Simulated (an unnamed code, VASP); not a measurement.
# One calculation of ZnS, two programs

File INCAR:

```
PREC = Accurate ; ENCUT = 520
EDIFF = 1E-7 ; ISMEAR = 0
SIGMA = 0.05 ; LREAL = False
LASPH = True ; NELM = 80
ALGO = Normal ; ISIF = 2
LWAVE = False ; LCHARG = False
GGA = PE ; NBANDS = 46
```

File KPOINTS:

```
Automatic mesh
0
Gamma
  12 12 2
```

Contents of POSCAR:

```
ZnS
1.0
    3.8454929876      0.0000000000      0.0000000000
   -1.9227464938      3.3302946173      0.0000000000
    0.0000000000      0.0000000000     12.6106666232
Zn S
4 4
Direct
    0.3276403951      0.6666666667      0.0026098951
    0.3390262716      0.6666666667      0.5026098951
    0.6670002831      0.3333333333      0.2526098951
    0.6663330502      0.3333333333      0.7526098951
    0.3333333333      0.6666666667      0.1898901049
    0.3333333333      0.6666666667      0.6898901049
    0.6536644326      0.3333333333      0.4398901049
    0.6796689008      0.3333333333      0.9398901049
```

Input for the unnamed code:

```yaml
crystal:
  lattice:
    - [3.8454929876, 0.0, 0.0]
    - [-1.9227464938, 3.3302946173, 0.0]
    - [0.0, 0.0, 12.6106666232]
  atoms:
    - { symbol: Zn, position: [0.3276403951, 0.6666666667, 0.0026098951] }
    - { symbol: Zn, position: [0.3390262716, 0.6666666667, 0.5026098951] }
    - { symbol: Zn, position: [0.6670002831, 0.3333333333, 0.2526098951] }
    - { symbol: Zn, position: [0.6663330502, 0.3333333333, 0.7526098951] }
    - { symbol: S, position: [0.3333333333, 0.6666666667, 0.1898901049] }
    - { symbol: S, position: [0.3333333333, 0.6666666667, 0.6898901049] }
    - { symbol: S, position: [0.6536644326, 0.3333333333, 0.4398901049] }
    - { symbol: S, position: [0.6796689008, 0.3333333333, 0.9398901049] }
basis:
  ecutwfc: 420
kpoints:
  mp_grid: { grid: [12, 12, 2] }
hamiltonian:
  xc: pbe
scf:
  occupations: { method: gaussian, width: 0.05 }
output:
  forces: true
  stress: true
  eigenvalues: true
```

Change from the starting cell: mode 16 (264.4 1/cm) frozen in, largest displacement +0.050 Å.

Alike in both runs: task single point; functional PBE; k mesh 12 × 12 × 2; occupations gaussian, width 0.05 eV; no spin polarisation.

|  | VASP | unnamed code |
| --- | --- | --- |
| version | VASP 6.6.1 | unnamed code |
| potentials or method | VASP PAW PBE potentials, release 64 (Zn, S) | scalar-relativistic, plane waves, PAW |
| plane-wave cutoff (eV) | 520 | 420 |
| valence electrons in the cell | 72 | 72 |

```csv
,VASP,unnamed code,unnamed code less VASP
gap on the k mesh at the Fermi level (eV),2.08,2.08,-0.004
least direct gap on the mesh (eV),2.08,2.08,-0.004
pressure (GPa),0.2,0.1,-0.14
"traceless stress, the component that is largest in VASP (GPa)",0.08,0.08,-0.002
rms of the force components (eV/Å),0.164,0.162,-0.0016
```

Atom by atom the forces differ by 0.002 eV/Å (rms over components).

Time and hardware:

|  | unnamed code | VASP |
| --- | --- | --- |
| wall time | 53 s | not given |
| run on | 2 threads | 1 core |
| processor | AMD EPYC (Zen 3) | AMD EPYC 9R45 (Zen 5) |
| launch command | `dft run input.yaml --threads 2 --pin off --max-ram 5120MiB --backend cpu --events-out ev --progress --plain --runs-dir out` | `mpirun -np 1 vasp_std > vasp.out` |

Each run was timed once on a host shared with other jobs, which can slow it. A time includes anything else that the run computed. The unnamed code was a development build.
